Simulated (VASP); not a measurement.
CsSnI3: single point with PBEsol

Crystal: CsSnI3.

```
Cs Sn I
1.0
     6.07211    0.00000    0.00000
     0.00000    6.07211    0.00000
     0.00000    0.00000    6.07211
Cs Sn I
1 1 3
Direct
  0.00000 0.00000 0.00000
  0.50000 0.50000 0.50000
  0.00000 0.50000 0.50000
  0.50000 0.00000 0.50000
  0.50000 0.50000 0.00000
```

| Quantity | Value |
| --- | --- |
| Program | VASP 6.6.1 |
| Task | single point |
| Functional | PBEsol |
| Potentials or basis | VASP PAW PBE potentials, release 64 (Cs_sv, Sn_d, I) |
| Cutoff | 520 eV |
| k mesh | 6 × 6 × 6 |
| Occupations | gaussian, width 0.01 eV |
| Spin | no spin polarisation |

| Quantity | Value |
| --- | --- |
| Pressure | 0.6 GPa |
| Band gap on the k mesh | zero (filled and empty bands touch) |

Levels at points of the mesh, in eV from the Fermi level:
```tsv
k point	band 19	band 20	band 21	band 22	band 23	band 24	band 25	band 26
(0.00, 0.00, 0.00)	-2.76	-2.55	-2.55	-2.55	1.76	2.59	2.59	2.92
(0.50, 0.00, 0.00)	-2.96	-2.71	-2.71	-1.76	0.84	3.46	3.52	3.76
(0.50, 0.50, 0.00)	-3.12	-2.90	-2.09	-0.86	0.51	0.51	3.85	3.92
(0.50, 0.50, 0.50)	-2.07	-2.07	-2.07	0.00	0.00	0.00	0.05	2.54
```

It took 75 s on 1 thread of Intel(R) Xeon(R) 6975P-C (Granite Rapids) (shared host), peak memory 0.4 GiB.

Caveat: semilocal functionals underestimate gaps, and a narrow one can read as zero; the PAW data sets were made with another functional, which shifts forces and pressure a little; spin-orbit coupling is left out, which moves the levels of the heavy elements.
